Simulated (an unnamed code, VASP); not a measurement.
## Two plane-wave programs on TiAl3

```
CELL_PARAMETERS angstrom
-1.90777 1.90777 4.27700
1.90777 -1.90777 4.27700
1.90777 1.90777 -4.27700
ATOMIC_POSITIONS crystal
Ti 0.00000 0.00000 0.00000
Al 0.47662 0.47662 0.00000
Al 0.75000 0.25000 0.50000
Al 0.25000 0.75000 0.50000
```

Alike in both runs: task single point; functional PBEsol; k mesh 18 × 18 × 18; occupations gaussian, width 0.15 eV; no spin polarisation.

|  | VASP | unnamed code |
| --- | --- | --- |
| version | VASP 6.6.1 | unnamed code |
| potentials or method | VASP PAW PBE potentials, release 64 (Ti_sv, Al) | scalar-relativistic, plane waves, PAW |
| plane-wave cutoff (eV) | 520 | 420 |
| valence electrons in the cell | 21 | 21 |

|  | VASP | unnamed code | unnamed code less VASP |
| --- | --- | --- | --- |
| gap on the k mesh at the Fermi level (eV) | none | none | - |
| pressure (GPa) | 0.7 | 0.6 | -0.10 |
| traceless stress, the component that is largest in VASP (GPa) | 0.05 | 0.07 | +0.017 |
| rms of the force components (eV/Å) | 0.318 | 0.316 | -0.0017 |

VASP's potentials were made for PBE, not for PBEsol. Atom by atom the forces differ by 0.002 eV/Å (rms over components). A gap of «none» marks a metal or a gap that the smearing closes.

How long it took:

|  | VASP | unnamed code |
| --- | --- | --- |
| wall time | not given | 24 s |
| run on | 1 core | 1 thread |
| processor | AMD EPYC 7R13 | Intel Xeon 6975P-C (Granite Rapids) |
| launch command | `mpirun -np 1 vasp_std > vasp.out` | `dft run input.yaml --threads 1 --pin off --max-ram 2560MiB --backend cpu --events-out ev --progress --plain --runs-dir out` |

Each run was timed once on a host shared with other jobs, which can slow it. A run may also have computed things that aren't shown. The unnamed code was a development build. These times show the scale of the cost.
